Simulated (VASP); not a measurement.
Set up this calculation in VASP 6.6.1, as the native input.

```yaml
Task: single point
Functional: PBE
Potentials_or_basis: VASP PAW PBE potentials, release 64 (Zn, O)
Cutoff: 520 eV
k_mesh: 11 × 11 × 11
Occupations: fermi-dirac, width 0.05 eV
Spin: no spin polarisation
Dipole_correction: no
Further_INCAR_settings: ALGO = Normal; EDIFF = 1e-06; NBANDS = 16
```

The structure of ZnO lies in POSCAR:

```
ZnO
1.0
    0.0000000000      2.1694420000      2.1694420000
    2.1694420000      0.0000000000      2.1694420000
    2.1694420000      2.1694420000      0.0000000000
Zn O
1 1
Direct
   -0.0191250000      0.0154790000     -0.0026870000
    0.5182610000      0.4881970000      0.4767460000
```

This cell differs from its parent crystal: atoms moved at random.

One way to write it, as run:

INCAR

```
SYSTEM = ZnO
  ALGO = Normal
  EDIFF = 1E-6
  ENCUT = 520
  GGA = PE
  ISIF = 2
  ISMEAR = -1
  LASPH = .True.
  LCHARG = .False.
  LREAL = .False.
  LWAVE = .False.
  NBANDS = 16
  NELM = 100
  PREC = Accurate
  SIGMA = 0.05
```

KPOINTS

```
k-points
0
Gamma
  11 11 11
  0 0 0
```

Potentials or basis: VASP PAW PBE potentials, release 64 (Zn, O).

Command:

```sh
$ cat potpaw_PBE.64/Zn/POTCAR potpaw_PBE.64/O/POTCAR > POTCAR
$ mpirun -np 1 vasp_std > vasp.out
```

It gave:

```yaml
Pressure: 0.9 GPa
Largest_force: 0.265 eV/Å
Band_gap_on_the_k_mesh: 0.72 eV, indirect (least direct gap 1.85 eV)
```

Caveat: the cell differs from its parent crystal (atoms moved at random).

Run time: 100 s on 1 thread of Intel Xeon 6975P-C, with other jobs on the host, peak memory 0.32 GiB.
